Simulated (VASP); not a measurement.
Here is a VASP 6.6.1 calculation.

The input INCAR:

```
PREC = Accurate
ENCUT = 520
EDIFF = 1E-7
ISMEAR = 0
SIGMA = 0.15
LREAL = False
LASPH = True
NELM = 100
ALGO = Normal
ISIF = 2
LWAVE = False
LCHARG = False
GGA = PS
IVDW = 12
NBANDS = 28
```

Contents of KPOINTS:

```
regular mesh
0
Gamma
  12 12 10
```

POSCAR

```
SnO
1.0
    3.8020000000      0.0000000000      0.0000000000
    0.0000000000      3.8020000000      0.0000000000
    0.0000000000      0.0000000000      4.8360000000
Sn O
2 2
Direct
    0.0000000000      0.3816412415      0.2385000000
    0.5000000000      0.0000000000      0.7615000000
    0.0000000000      0.0000000000      0.0000000000
    0.5000000000      0.5000000000      0.0000000000
```

Potentials or basis: VASP PAW PBE potentials, release 64 (Sn_d, O).

Run with:

```bash
$ cat potpaw_PBE.64/Sn_d/POTCAR potpaw_PBE.64/O/POTCAR > POTCAR
$ mpirun -np 1 vasp_std > vasp.out
```

Problem. What does it give for the pressure?

Solution. 4.6 GPa.

Problem. Predict the largest force.

Solution. 5.023 eV/Å.

Problem. Predict the dispersion energy per atom.

Solution. -0.216 eV.

Stress tensor (GPa, compression positive):
```
-0.92  0.00  0.00
 0.00  9.36 11.04
 0.00 11.04  5.49
```

Caveat: the cell differs from its parent crystal (atom 1 (Sn) moved by (-0.450, +0.000) A along y and z); the PAW data sets were made with another functional, which shifts forces and pressure a little; pairwise dispersion overbinds metals, which lowers pressure and volume.

The PBEsol+D3(BJ) single point behind this (4 atoms in its input) took 14 min (wall time) on one MPI rank of virtual AMD Turin. The host was shared with other jobs, which can slow a run.
